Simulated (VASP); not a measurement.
ScSi2, 3 atoms in the cell. Symmetry: Pm, No. 6, monoclinic system. Conventional cell: a = 3.660 Å, b = 3.870 Å, c = 3.660 Å, α = 90.00°, β = 120.00°, γ = 90.00°. Sc (site symmetry m) has 12 Si at 2.83 to 2.90 Å and 6 Sc at 3.66 Å within 3.7 Å. Within 2.7 Å of Si (site symmetry m) lie 3 Si at 2.07 to 2.16 Å. Within 2.7 Å of Si (site symmetry m) lie 3 Si at 2.07 to 2.16 Å. 

```yaml
Program: VASP 6.6.1
Task: single point
Functional: PBE
Dispersion: D3(BJ)
Potentials_or_basis: VASP PAW PBE potentials, release 64 (Sc_sv, Si)
Cutoff: 520 eV
k_mesh: 10 × 10 × 8
Occupations: methfessel-paxton, width 0.1 eV
Spin: no spin polarisation
Dipole_correction: no
Further_INCAR_settings: ALGO = Normal; EDIFF = 1e-06; NBANDS = 16
```

Potentials or basis: VASP PAW PBE potentials, release 64 (Sc_sv, Si).

Launch:

```bash
$ cat potpaw_PBE.64/Sc_sv/POTCAR potpaw_PBE.64/Si/POTCAR > POTCAR
$ mpirun -np 1 vasp_std > vasp.out
```

Hardware: 1 thread of Intel Xeon 8259CL, with other jobs on the host.

Q: Estimate the wall time of this run.

A: Run time: 3 min on 1 thread of Intel Xeon 8259CL, on a shared host, peak memory 0.31 GiB. Counts: scf iterations 13, k points 260.
